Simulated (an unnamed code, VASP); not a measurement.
Cs2AgBiBr6 in VASP and in the unnamed code

Contents of POSCAR:

```
Cs2AgBiBr6
1.0
    0.0000000000      5.6728027236      5.6728027236
    5.6728027236      0.0000000000      5.6728027236
    5.6728027236      5.6728027236      0.0000000000
Cs Ag Bi Br
2 1 1 6
Direct
    0.2500000000      0.2500000000      0.2500000000
    0.7500000000      0.7500000000      0.7500000000
    0.5000000000      0.5000000000      0.5000000000
    0.0000000000      0.0000000000      0.0000000000
    0.2518243529      0.7481756471      0.2518243529
    0.2518243529      0.7481756471      0.7481756471
    0.7481756471      0.2518243529      0.7481756471
    0.7481756471      0.2518243529      0.2518243529
    0.2518243529      0.2518243529      0.7481756471
    0.7481756471      0.7481756471      0.2518243529
```

The input INCAR.step1:

```
SYSTEM = Cs2AgBiBr6
PREC = Accurate ; ENCUT = 520
ISMEAR = 0 ; SIGMA = 0.01
LREAL = .False. ; LASPH = .True.
NELM = 100 ; NBANDS = 54
GGA = PE ; ALGO = Normal
EDIFF = 1E-4 ; LWAVE = .True.
LCHARG = .False.
```

INCAR.step2

```
SYSTEM = Cs2AgBiBr6
PREC = Accurate ; ENCUT = 520
EDIFF = 1E-7 ; ISMEAR = 0
SIGMA = 0.01 ; LREAL = .False.
LASPH = .True. ; NELM = 100
ALGO = Normal ; ISIF = 2
LWAVE = .False. ; LCHARG = .False.
METAGGA = R2SCAN ; LMIXTAU = .True.
NBANDS = 54 ; ISTART = 1
```

File KPOINTS:

```
regular mesh
0
Gamma
  4 4 4
  0 0 0
```

Input for the unnamed code:

```yaml
crystal:
  lattice:
    - [0.0, 5.6728027236, 5.6728027236]
    - [5.6728027236, 0.0, 5.6728027236]
    - [5.6728027236, 5.6728027236, 0.0]
  atoms:
    - { symbol: Cs, position: [0.25, 0.25, 0.25] }
    - { symbol: Cs, position: [0.75, 0.75, 0.75] }
    - { symbol: Ag, position: [0.5, 0.5, 0.5] }
    - { symbol: Bi, position: [0.0, 0.0, 0.0] }
    - { symbol: Br, position: [0.2518243529, 0.7481756471, 0.2518243529] }
    - { symbol: Br, position: [0.2518243529, 0.7481756471, 0.7481756471] }
    - { symbol: Br, position: [0.7481756471, 0.2518243529, 0.7481756471] }
    - { symbol: Br, position: [0.7481756471, 0.2518243529, 0.2518243529] }
    - { symbol: Br, position: [0.2518243529, 0.2518243529, 0.7481756471] }
    - { symbol: Br, position: [0.7481756471, 0.7481756471, 0.2518243529] }
kpoints:
  mp_grid: { grid: [4, 4, 4] }
  band_path:
    path:
      - [0.0, 0.0, 0.0]
      - [0.5, 0.0, 0.5]
      - [0.625, 0.25, 0.625]
      - [0.375, 0.375, 0.75]
      - [0.5, 0.5, 0.5]
      - [0.5, 0.25, 0.75]
      - [0.0, 0.5, 0.5]
      - [0.0, 0.0, 0.5]
      - [0.5, 0.4, 0.6]
    npoints: 1
hamiltonian:
  xc: r2scan
scf:
  occupations: { method: fixed }
  n_extra_bands: 6
output:
  forces: true
  stress: true
  eigenvalues: true
```

Alike in both runs: task single point; functional r2SCAN; k mesh 4 × 4 × 4; no spin polarisation.

```csv
,VASP,unnamed code
version,VASP 6.6.1,unnamed code
potentials or method,"VASP PAW PBE potentials, release 64 (Cs_sv, Ag, Bi_d, Br)","plane waves, PAW"
plane-wave cutoff (eV),520,500
occupations,"gaussian, width 0.01 eV",fixed
valence electrons in the cell,86,94
```

The unnamed code gave:

- gap on the k mesh at the Fermi level (eV): 1.67
- pressure (GPa): 0.0
- rms of the force components (eV/Å): 0.001

Task: Estimate VASP's values.

Result: gap on the k mesh at the Fermi level (eV): 1.66; pressure (GPa): 0.0; rms of the force components (eV/Å): 0.004.

VASP's potentials were made for PBE, not for r2SCAN. Atom by atom the forces differ by 0.003 eV/Å (rms over components). VASP's potentials hold 86 valence electrons a cell and the unnamed code's 94, so a difference there can come from the potentials and not from the codes.

Spin-orbit coupling is off throughout.

Cost of the runs:

- unnamed code: 12 s of wall time on 2 threads of an AMD EPYC 7R13 (Zen 3), started by `dft run input.yaml --threads 2 --pin off --max-ram 20275MiB --backend cpu --events-out ev --progress --plain --runs-dir out`.

Each run was timed once on a shared host, so it is rough. A time includes anything else that the run computed. The unnamed code was a development build. These times show the scale of the cost.
